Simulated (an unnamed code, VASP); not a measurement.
BeCl in VASP and in the unnamed code

File INCAR:

```
  ALGO = Normal
  EDIFF = 1E-7
  EDIFFG = -0.04
  ENCUT = 600
  GGA = PE
  GGA_COMPAT = F
  IBRION = 2
  ISIF = 3
  ISMEAR = 0
  LASPH = T
  LCHARG = F
  LREAL = F
  LWAVE = F
  NELM = 120
  NELMIN = 4
  NSW = 90
  PREC = Accurate
  SIGMA = 0.1
```

The input KPOINTS:

```
k-points
0
Gamma
  6 6 6
```

File POSCAR:

```
BeCl
1.0
    3.3050236200      0.0000000000      0.0000000000
    0.0000000000      3.3050236200      0.0000000000
    0.0000000000      0.0000000000      3.3050236200
Be Cl
1 1
Direct
    0.0000000000      0.0000000000      0.0000000000
    0.5000000000      0.5000000000      0.5000000000
```

Input for the unnamed code:

```yaml
crystal:
  lattice:
    - [3.30502362, 0.0, 0.0]
    - [0.0, 3.30502362, 0.0]
    - [0.0, 0.0, 3.30502362]
  atoms:
    - { symbol: Be, position: [0.0, 0.0, 0.0] }
    - { symbol: Cl, position: [0.5, 0.5, 0.5] }
basis:
  ecutwfc: 420
kpoints:
  mp_grid: { grid: [6, 6, 6] }
hamiltonian:
  xc: pbe
scf:
  occupations: { method: gaussian, width: 0.1 }
  lower_state_search: "off"
output:
  forces: true
  stress: true
  eigenvalues: true
relax:
  adjacent_minimum: "off"
  f_tol: 0.04
  max_steps: 70
  cell: { stress_tol: 0.4 }
```

Alike in both runs: task relaxation of cell and atoms; functional PBE; k mesh 6 × 6 × 6; occupations gaussian, width 0.1 eV; no spin polarisation.

|  | VASP | unnamed code |
| --- | --- | --- |
| version | VASP 6.6.1 | unnamed code |
| potentials or method | VASP PAW PBE potentials, release 64 (Be, Cl), cutoff 600 eV | scalar-relativistic, plane waves, PAW |
| valence electrons in the cell | 9 | 9 |

```csv
,VASP,unnamed code,unnamed code less VASP
"gap on the k mesh at the Fermi level, each at its own relaxed structure (eV)",none,none,-
relaxed volume (Å³/atom),14.98,14.69,-0.285
relaxed cell length with the largest relative difference (Å),3.106,3.086,-0.0198
```

A gap of «none» marks a metal or a gap that the smearing closes.

Noted on VASP's run: the volume moved by over 15 %.

Cost of the runs:

|  | VASP | unnamed code |
| --- | --- | --- |
| wall time | not given | 2.5 s |
| run on | 1 core | 1 thread |
| processor | Intel Xeon Platinum 8259CL (Skylake/Cascade Lake) | Arm Neoverse V1 |
| launch command | `mpirun -np 1 vasp_std > vasp.out` | `dft run input.yaml --threads 1 --pin off --max-ram 2560MiB --backend cpu --events-out ev --progress --plain --runs-dir out` |

Each run was timed once on a shared host, so it is rough. The unnamed code's time covers its whole relaxation, of 4 steps. The unnamed code was a development build. These times show the scale of the cost.
